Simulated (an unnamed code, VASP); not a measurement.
## RbTlS: VASP beside the unnamed code

```
Rb Tl S
1.0
     5.07543    0.00000    0.00000
    -2.53771    4.39545    0.00000
     0.00000    0.00000    4.92538
Rb Tl S
1 1 1
Cartesian
  0.0000 0.0000 0.0000
  2.5377 1.4651 2.4627
  0.0000 2.9303 2.4627
```

Change from the starting cell: species swapped into the LaCuSi type (P-6m2, No. 187).

Alike in both runs: functional PBE; k mesh 3 × 3 × 3; occupations gaussian, width 0.15 eV; no spin polarisation.

The unnamed code relaxed the structure, and its values are those at the end. VASP's run is a single point on that final structure, the one shown.

```csv
,VASP,unnamed code
version,VASP 6.6.1,unnamed code
potentials or method,"VASP PAW PBE potentials, release 64 (Rb_sv, Tl_d, S), cutoff 500 eV","scalar-relativistic, plane waves, PAW"
valence electrons in the cell,28,28
```

```tsv
	VASP	unnamed code	unnamed code less VASP
gap on the k mesh at the Fermi level (eV)	0.58	0.58	+0.001
least direct gap on the mesh (eV)	0.58	0.58	+0.001
pressure (GPa)	0.2	0.2	+0.02
```

The k mesh is coarse, so the values compare programs but aren't converged. Neither program's run includes spin-orbit coupling.

Time and hardware:

|  | VASP | unnamed code |
| --- | --- | --- |
| wall time | not given | 5.5 s |
| run on | 1 core | 1 thread |
| processor | Intel Xeon 6975P-C (Granite Rapids) | Intel Xeon Platinum 8259CL (Skylake/Cascade Lake) |
| launch command | `mpirun -np 1 vasp_std > vasp.out` | `dft run input.yaml --threads 1 --pin off --max-ram 2560MiB --backend cpu --events-out ev --progress --plain --runs-dir out` |

Each time is that of a single run on a shared host, so it is rough. The unnamed code's time covers its whole relaxation, of 3 steps. The unnamed code was a development build.
